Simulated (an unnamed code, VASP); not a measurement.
Mo: VASP beside the unnamed code

INCAR

```
SYSTEM = Mo
  ALGO = Normal
  EDIFF = 1E-6
  ENCUT = 520
  GGA = PS
  ISIF = 2
  ISMEAR = 0
  LASPH = .True.
  LCHARG = .True.
  LELF = .True.
  LREAL = .False.
  LVHAR = .True.
  LWAVE = .False.
  NBANDS = 13
  NELM = 100
  PREC = Accurate
  SIGMA = 0.15
```

The input KPOINTS:

```
k-points
0
Gamma
  26 26 26
  0 0 0
```

POSCAR

```
Mo
1.0
   -1.4864207557      1.4864207557      1.4864207557
    1.4864207557     -1.4864207557      1.4864207557
    1.4864207557      1.4864207557     -1.4864207557
Mo
1
Direct
    0.0000000000      0.0000000000      0.0000000000
```

Input for the unnamed code:

```yaml
crystal:
  lattice:
    - [-1.4864207557, 1.4864207557, 1.4864207557]
    - [1.4864207557, -1.4864207557, 1.4864207557]
    - [1.4864207557, 1.4864207557, -1.4864207557]
  atoms:
    - { symbol: Mo, position: [0.0, 0.0, 0.0] }
basis:
  ecutwfc: 420
kpoints:
  mp_grid: { grid: [26, 26, 26] }
hamiltonian:
  xc: pbesol
scf:
  occupations: { method: gaussian, width: 0.15 }
output:
  forces: true
  stress: true
  eigenvalues: true
```

Change from the starting cell: strain -0.050 along x and y, -0.050 along z, atoms carried along.

Alike in both runs: task single point; functional PBEsol; k mesh 26 × 26 × 26; occupations gaussian, width 0.15 eV; no spin polarisation.

|  | VASP | unnamed code |
| --- | --- | --- |
| version | VASP 6.6.1 | unnamed code |
| potentials or method | VASP PAW PBE potentials, release 64 (Mo_sv) | scalar-relativistic, plane waves, PAW |
| plane-wave cutoff (eV) | 520 | 420 |
| valence electrons in the cell | 14 | 14 |

The unnamed code gave:

```
gap on the k mesh at the Fermi level (eV) : none
pressure (GPa)                            : 59.0
```

What did VASP give for the same quantities?

gap on the k mesh at the Fermi level (eV): none; pressure (GPa): 60.1.

VASP's potentials were made for PBE, not for PBEsol. A gap of «none» marks a metal or a gap that the smearing closes. Both programs put the cell under a high pressure, so it lies far from rest at this level. With one functional, cell and mesh, what is left measures potentials, basis and numerics.

Noted on VASP's run: the cell as given lies far from equilibrium.

How long it took:

|  | VASP | unnamed code |
| --- | --- | --- |
| wall time | not given | 2.5 s |
| run on | 1 core | 2 threads |
| processor | Intel Xeon 8259CL | Arm Neoverse V1 |
| launch command | `mpirun -np 1 vasp_std > vasp.out` | `dft run input.yaml --threads 2 --pin off --max-ram 5120MiB --backend cpu --events-out ev --progress --plain --runs-dir out` |

Each run was timed once on a host shared with other jobs, which can slow it. A time includes anything else that the run computed. The unnamed code was a development build.
